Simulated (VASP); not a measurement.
# Ge3C3N8 (Pm) in VASP: single point with PBE

Aim: the single point of Ge3C3N8 with PBE.

Program: VASP 6.6.1. These are calculated values, not measurements. Logs are shortened: lines on timing, memory, paths and dates and some standing lists are left out, and cuts for length are marked.

## 1. The cell of the first run

Symmetry: Pm, No. 6, monoclinic system. Conventional cell: a = 7.118 Å, b = 2.819 Å, c = 7.342 Å, α = 90.00°, β = 112.11°, γ = 90.00°. Within 2.4 Å of Ge (site symmetry m) lie 4 N at 1.80 to 1.86 Å. Within 2.4 Å of Ge (site symmetry m) lie 4 N at 1.83 to 1.94 Å. Ge (site symmetry m) has 4 N at 1.77 to 1.95 Å within 2.4 Å. Within 1.8 Å of C (site symmetry m) lie 4 N at 1.31 to 1.75 Å. Within 1.7 Å of C (site symmetry m) lie 3 N at 1.29 to 1.57 Å. C (site symmetry m) has 4 N at 1.38 to 1.69 Å within 1.8 Å. Within 1.9 Å of N (site symmetry m) lie 1 C at 1.31 Å and 1 Ge at 1.80 Å. N (site symmetry m) has 1 C at 1.43 Å and 2 Ge at 1.90 to 1.94 Å within 2.0 Å.

## 2. Single point, PBE

Input file INCAR:

```
PREC     = Accurate       # precision mode
ENCUT    = 520            # plane-wave cutoff, eV
EDIFF    = 1E-7           # SCF threshold, eV
ISMEAR   = -1             # smearing method
SIGMA    = 0.02           # smearing width, eV
LREAL    = False          # projectors in reciprocal space
LASPH    = True           # aspherical terms in the spheres
NELM     = 100            # most SCF steps
ALGO     = Normal         # electronic algorithm
ISIF     = 2              # what is computed and relaxed
LWAVE    = False          # write WAVECAR
LCHARG   = True           # write CHGCAR
GGA      = PE             # functional
LELF     = True           # ELF
LVHAR    = True         
NBANDS   = 60             # bands
```

Input file KPOINTS:

```
regular mesh
0
Gamma
  4 8 4
```

Input file POSCAR:

```
Ge3C3N8
1.0
    7.1044638400      0.0000000000     -0.4357346011
    0.0000000000      2.8188334612      0.0000000000
   -3.9295891490      0.0000000000      7.0556755523
Ge C N
3 3 8
Direct
    0.5183892246      0.5000000000      0.7634886884
    0.8187233928      0.0000000000      0.1809221440
    0.7940772223      0.0000000000      0.6022274100
    0.2223225607      0.5000000000      0.3743791270
    0.1890564537      0.5000000000      0.9081542326
    0.4366436561      0.0000000000      0.2300031745
    0.2414884030      0.5000000000      0.5451623498
    0.6741157135      0.0000000000      0.3277854930
    0.7286484517      0.5000000000      0.6945740358
    0.5786410025      0.0000000000      0.9264319019
    0.1104601584      0.0000000000      0.8067040389
    0.9959599778      0.5000000000      0.2044084934
    0.3460000152      0.0000000000      0.3434269225
    0.3454737677      0.5000000000      0.0923319883
```

Potentials or basis: VASP PAW PBE potentials, release 64 (Ge_d, C, N).

Started as:

```bash
> cat potpaw_PBE.64/Ge_d/POTCAR potpaw_PBE.64/C/POTCAR potpaw_PBE.64/N/POTCAR > POTCAR
> mpirun -np 1 vasp_std > vasp.out
```

OUTCAR:

```text
PREC = Accurate
   ENCUT = 520
   EDIFF = 1E-7
   ISMEAR = -1
   LREAL = False
   LASPH = True
   NELM = 100
   ISIF = 2
   GGA = PE

 ion  position               nearest neighbor table
   1  0.518  0.500  0.763-   7 1.80  10 1.81  10 1.81   9 1.86
   2  0.819  0.000  0.181-  12 1.83  12 1.83  10 1.83   8 1.94
   3  0.794  0.000  0.602-   9 1.77   9 1.77   8 1.90  11 1.95
   4  0.222  0.500  0.374-   7 1.31  12 1.45  13 1.75  13 1.75
   5  0.189  0.500  0.908-  14 1.29  11 1.57  11 1.57
   6  0.437  0.000  0.230-  13 1.38   8 1.43  14 1.69  14 1.69
   7  0.241  0.500  0.545-   4 1.31   1 1.80
   8  0.674  0.000  0.328-   6 1.43   3 1.90   2 1.94
   9  0.729  0.500  0.695-   3 1.77   3 1.77   1 1.86
  10  0.579  0.000  0.926-   1 1.81   1 1.81   2 1.83
  11  0.110  0.000  0.807-   5 1.57   5 1.57   3 1.95
  12  0.996  0.500  0.204-   4 1.45   2 1.83   2 1.83
  13  0.346  0.000  0.343-   6 1.38   4 1.75   4 1.75
  14  0.345  0.500  0.092-   5 1.29   6 1.69   6 1.69

  LATTYP: Found a simple monoclinic cell.
 ALAT       =     7.1178136458
 B/A-ratio  =     0.3960251843
 C/A-ratio  =     1.0314820096
 COS(beta)  =    -0.3764237053

  Lattice vectors:

 A1 = (   7.1044638400,   0.0000000000,  -0.4357346011)
 A2 = (   0.0000000000,  -2.8188334612,   0.0000000000)
 A3 = (  -3.1748746910,   0.0000000000,  -6.6199409512)

Analysis of symmetry for initial positions (statically):
=====================================================================
 Subroutine PRICEL returns:
 Original cell was already a primitive cell.

 Routine SETGRP: Setting up the symmetry group for a
 simple monoclinic supercell.

 Subroutine GETGRP returns: Found  2 space group operations
 (whereof  2 operations were pure point group operations)
 out of a pool of  4 trial point group operations.

The static configuration has the point symmetry C_1h.

Analysis of symmetry for dynamics (positions and initial velocities):
=====================================================================
 Subroutine PRICEL returns:
 Original cell was already a primitive cell.

 Routine SETGRP: Setting up the symmetry group for a
 simple monoclinic supercell.

 Subroutine GETGRP returns: Found  2 space group operations
 (whereof  2 operations were pure point group operations)
 out of a pool of  4 trial point group operations.

The dynamic configuration has the point symmetry C_1h.

 Subroutine INISYM returns: Found  2 space group operations
[... 135 lines left out ...]
   EFERMI =   0.00;   METHOD = LEGACY
   ISMEAR =    -1;   SIGMA  =   0.02  broadening in eV -4-tet -1-fermi 0-gaus
   EFERMI_NEDOS =   21; number of points for ismear=-14 and -15
   IALGO  =     38    algorithm
   IMIX   =      4    mixing-type and parameters
     AMIX     =   0.40;   BMIX     =  1.00
     AMIX_MAG =   1.60;   BMIX_MAG =  1.00
  volume/ion in A,a.u.               =       9.75        65.78
  Fermi-wavevector in a.u.,A,eV,Ry     =   1.445781  2.732129 28.440007  2.090282
  Thomas-Fermi vector in A             =   2.563924
   LORBIT       =      0    0 simple, 1 ext, 2 COOP (PROOUT), +10 PAW based schemes
   GGA     = PE    functional components
   LHFCALC =     F    Hartree Fock is set to
   AEXX    =    0.0000 exact exchange contribution
   IVDW    =     0    specifies the selected vdW correction
   LEPSILON=     F    determine dielectric tensor
   LRPA    =     F    only Hartree local field effects (RPA)
 non-spin polarized calculation
  energy-cutoff  :      520.00
  volume of cell :      136.47
 maximum number of plane-waves:      3700
 NGX is ok and might be reduce to    54
   NGX = 27   NGY = 11   NGZ = 31

 number of electron      93.9999995 magnetization

 Free energy of the ion-electron system (eV)
  ---------------------------------------------------
  ext. energy  EPLUGINS =         0.00000000
  ---------------------------------------------------
  free energy    TOTEN  =       -99.34077037 eV

  energy without entropy =      -99.33758666  energy(sigma->0) =      -99.33917852

 E-fermi :   6.4952     XC(G=0): -11.3098

 val. band max:        6.4861642086   @ k =   0.5000   0.0000   0.0000
 cond. band min:       6.4952036610   @ k =   0.0000   0.0000   0.5000
 fundamental gap:      0.0090394524
 Fermi energy:         6.4951778374

 k-point     1 :       0.0000    0.0000    0.0000
  band No.  band energies     occupation
      1     -19.4433      2.00000
      2     -19.4296      2.00000
      3     -19.2557      2.00000
      4     -19.2520      2.00000
      5     -19.2391      2.00000
      6     -19.1983      2.00000
[... 1477 lines left out ...]
     58      12.9823      0.00000
     59      13.2900      0.00000

 [... further k-points ...]

 [bands above 59 left out]

------------------------ aborting loop because EDIFF is reached ----------------------------------------

  FORCE on cell =-STRESS in cart. coord.  units (eV):
  Direction    XX          YY          ZZ          XY          YZ          ZX
  --------------------------------------------------------------------------------------
  -------------------------------------------------------------------------------------
  Total       -0.2077268     -0.3820100     -0.0824208      0.0000000      0.0000000      0.0568667
  in kB       -2.4386973     -4.4847693     -0.9676138      0.0000000      0.0000000      0.6676108
  external PRESSURE =      -2.6303602 kB  Pullay stress =       0.0000000 kB

 VOLUME and BASIS-vectors are now :
 -----------------------------------------------------------------------------
  energy-cutoff  :      520.00
  volume of cell :      136.47
      direct lattice vectors                 reciprocal lattice vectors
     7.104463840  0.000000000 -0.435734601     0.145734658  0.000000000  0.081165486
     0.000000000  2.818833461  0.000000000     0.000000000  0.354756680  0.000000000
    -3.929589149  0.000000000  7.055675552     0.009000078  0.000000000  0.146742378

 POSITION                                       TOTAL-FORCE (eV/Angst)
 -----------------------------------------------------------------------------------
      0.68268      1.40942      5.16105        -0.012986      0.000000      0.022111
      5.10564      0.00000      0.91978         0.033047      0.000000     -0.033465
      3.27499      0.00000      3.90311        -0.052840      0.000000      0.058100
      0.10833      1.40942      2.54462         0.060548      0.000000     -0.033923
     -2.22553      1.40942      6.32526        -0.018773      0.000000     -0.089239
      2.19830      0.00000      1.43257        -0.011441      0.000000     -0.061145
     -0.42662      1.40942      3.74126         0.011895      0.000000      0.114628
      3.50117      0.00000      2.01901         0.069107      0.000000      0.032686
      2.44727      1.40942      4.58319         0.031182      0.000000     -0.051849
      0.47044      0.00000      6.28447         0.026703      0.000000     -0.027194
     -2.38526      0.00000      5.64371        -0.015938      0.000000     -0.011628
      6.27252      1.40942      1.00827        -0.090340      0.000000     -0.028757
      1.10862      0.00000      2.27234        -0.055380      0.000000      0.019651
      2.09158      1.40942      0.50093         0.025216      0.000000      0.090026
 -----------------------------------------------------------------------------------
    total drift:                               -0.001189      0.000000      0.000670

  FREE ENERGIE OF THE ION-ELECTRON SYSTEM (eV)
  ---------------------------------------------------
  free  energy   TOTEN  =       -99.3407703716 eV

  energy  without entropy=      -99.3375866644  energy(sigma->0) =      -99.33917852
```

stdout:

```text
POSCAR found type information on POSCAR GeC N
 POSCAR found :  3 types and      14 ions
 scaLAPACK will be used
 LDA part: xc-table for (Slater+PW92), standard interpolation
 POSCAR, INCAR and KPOINTS ok, starting setup
 FFT: planning ... GRIDC
 FFT: planning ... GRID_SOFT
 FFT: planning ... GRID
 WAVECAR not read
 entering main loop
```

Run time: 17 min. Hardware: 1 thread of Intel Xeon 8259CL, shared host; peak memory 0.46 GiB.

Results:

```yaml
Free_energy: -99.3408 eV
Pressure: -0.3 GPa
Largest_force: 0.115 eV/Å
```

Forces on the atoms (eV/Å):
```
Ge  -0.013  0.000  0.022
Ge   0.033  0.000 -0.033
Ge  -0.053  0.000  0.058
C    0.061  0.000 -0.034
C   -0.019  0.000 -0.089
C   -0.011  0.000 -0.061
N    0.012  0.000  0.115
N    0.069  0.000  0.033
N    0.031  0.000 -0.052
N    0.027  0.000 -0.027
N   -0.016  0.000 -0.012
N   -0.090  0.000 -0.029
N   -0.055  0.000  0.020
N    0.025  0.000  0.090
```

Levels at points of the mesh, in eV from the Fermi level:
```
           k point  band 44  band 45  band 46  band 47  band 48  band 49  band 50  band 51
(0.00, 0.00, 0.00)    -1.70    -1.47    -1.36    -0.03     0.05     0.89     1.71     2.62
(0.50, 0.00, 0.00)    -2.01    -1.70    -1.29    -0.01     0.04     1.45     1.93     2.85
(0.00, 0.50, 0.00)    -2.46    -2.21    -1.92    -1.56     0.82     2.17     2.67     3.11
(0.50, 0.50, 0.00)    -2.50    -2.43    -1.53    -1.46     0.85     2.36     2.73     2.89
(0.00, 0.00, 0.50)    -1.75    -1.42    -1.37    -0.04     0.00     1.10     2.19     2.36
(0.50, 0.00, 0.50)    -1.86    -1.44    -1.29    -0.11     0.11     1.05     2.58     2.86
(0.00, 0.50, 0.50)    -2.22    -2.21    -2.11    -1.39     0.52     2.00     2.40     3.38
(0.50, 0.50, 0.50)    -2.43    -2.06    -1.70    -1.49     0.79     2.03     3.11     3.30
```
